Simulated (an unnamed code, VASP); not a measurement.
# One calculation of Si16Ge, two programs

```
CELL_PARAMETERS angstrom
0.00000 5.43000 5.43000
5.43000 0.00000 5.43000
5.43000 5.43000 0.00000
ATOMIC_POSITIONS crystal
Si 0.99969 0.00027 0.99971
Si 0.12401 0.12459 0.12403
Si 0.00392 0.00483 0.49529
Si 0.12395 0.12459 0.62682
Si 0.00404 0.49592 0.00406
Si 0.12401 0.62732 0.12403
Si 0.00391 0.49590 0.49528
Si 0.13493 0.62189 0.62124
Si 0.49527 0.00483 0.00394
Si 0.62680 0.12459 0.12396
Si 0.49521 0.00473 0.49523
Si 0.62114 0.13604 0.62116
Si 0.49526 0.49589 0.00393
Si 0.62123 0.62188 0.13496
Si 0.49929 0.50062 0.49932
Si 0.62112 0.62159 0.62114
Ge 0.74931 0.75059 0.74934
```

Alike in both runs: functional LDA; k mesh 2 × 2 × 2; occupations fermi-dirac, width 0.05 eV; no spin polarisation.

The unnamed code relaxed the structure, and its values are those at the end. VASP's run is a single point on that final structure, the one shown.

|  | VASP | unnamed code |
| --- | --- | --- |
| version | VASP 6.6.1 | unnamed code |
| potentials or method | VASP PAW LDA potentials, release 64 (Si, Ge_d), cutoff 520 eV | scalar-relativistic, plane waves, PAW |
| valence electrons in the cell | 78 | 78 |

|  | VASP | unnamed code | unnamed code less VASP |
| --- | --- | --- | --- |
| rms of the force components (eV/Å) | 0.007 | 0.007 | -0.0006 |

LDA's correlation is that of Perdew and Zunger in VASP and of Perdew and Wang (1992) in the unnamed code.

The k mesh is coarse, so the values compare programs but aren't converged.

How long it took:

|  | unnamed code | VASP |
| --- | --- | --- |
| wall time | 22 s | not given |
| run on | 1 thread | 1 core |
| processor | Arm Neoverse V1 | Intel Xeon 6975P-C (Granite Rapids) |
| launch command | `dft run input.yaml --threads 1 --pin off --max-ram 3072MiB --backend cpu --events-out ev --progress --plain --runs-dir out` | `mpirun -np 1 vasp_std > vasp.out` |

Each time is that of a single run on a shared host, so it is rough. The unnamed code's time covers its whole relaxation, of 4 steps. The unnamed code was a development build.
